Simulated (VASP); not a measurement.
The system is AlAs.

```
CELL_PARAMETERS angstrom
0.00000 2.79464 2.79464
2.79464 0.00000 2.79464
2.79464 2.79464 0.00000
ATOMIC_POSITIONS crystal
Al 0.00000 0.00000 0.00000
As 0.25000 0.25000 0.25000
```

This cell differs from its parent crystal: strain -1.6%.

Base run:

| Quantity | Value |
| --- | --- |
| Program | VASP 6.6.1 |
| Functional | r2SCAN |
| Potentials or basis | VASP PAW PBE potentials, release 64 (Al, As) |
| Cutoff | 550 eV |
| k mesh | 8 × 8 × 8 |
| Occupations | gaussian, width 0.01 eV |
| Spin | no spin polarisation |

Its results: band gap on the k mesh 1.73 eV (least direct gap 3.04 eV); pressure 3.9 GPa.

Q: The run is repeated on the same cell with these changes: functional from r2SCAN to PBE; cutoff from 550 eV to 500 eV; occupations from gaussian, width 0.01 eV to fermi-dirac, width 0.02 eV. What comes out?

A: Band gap on the k mesh 1.37 eV (least direct gap 2.37 eV); pressure 6.0 GPa.

Caveats: the cell stands under pressure; the PAW data sets were made with another functional, which shifts forces and pressure a little (at least some runs).

A k mesh can miss the band edges.

Wall-clock times with 2 atoms in the input: PBE single point, 9.9 s; r2SCAN single point, 50 s. They ran on one MPI rank of AMD EPYC 7R13 (Zen 3). Launch command: `mpirun -np 1 vasp_std > vasp.out`. Each time covers all that its run computed. The hosts were shared, so the times are rough.
